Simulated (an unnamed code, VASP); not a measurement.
**Zr2SbH in VASP and in the unnamed code**

```
CELL_PARAMETERS angstrom
3.25773 0.00000 0.00000
-1.62886 2.82127 0.00000
0.00000 0.00000 7.70713
ATOMIC_POSITIONS crystal
Zr 0.00000 0.00000 0.80825
Zr 0.00000 0.00000 0.19175
Sb 0.66667 0.33333 0.50000
H 0.33333 0.66667 0.00000
```

Alike in both runs: functional PBE; k mesh 6 × 6 × 4; occupations gaussian, width 0.1 eV; no spin polarisation.

The unnamed code relaxed the structure, and its values are those at the end. VASP's run is a single point on that final structure, the one shown.

```csv
,VASP,unnamed code
version,VASP 6.6.1,unnamed code
potentials or method,"VASP PAW PBE potentials, release 64 (Zr_sv, Sb, H)","scalar-relativistic, plane waves, PAW"
plane-wave cutoff (eV),520,420
valence electrons in the cell,30,40
```

```csv
,VASP,unnamed code,unnamed code less VASP
gap on the k mesh at the Fermi level (eV),none,none,-
pressure (GPa),0.2,0.2,0.00
```

A gap of «none» marks a metal or a gap that the smearing closes. VASP's potentials hold 30 valence electrons a cell and the unnamed code's 40, so a difference there can come from the potentials and not from the codes.

The k mesh is coarse, so the values compare programs but aren't converged. Spin-orbit coupling is off throughout.

How long it took:

- unnamed code: 52 s of wall time on 1 thread of an Arm Neoverse V2, started by `dft run input.yaml --threads 1 --pin off --max-ram 2048MiB --backend cpu --events-out ev --progress --plain --runs-dir out`.

Each run was timed once on a shared host, so it is rough. The unnamed code's time covers its whole relaxation, of 13 steps. The unnamed code was a development build. These times show the scale of the cost.
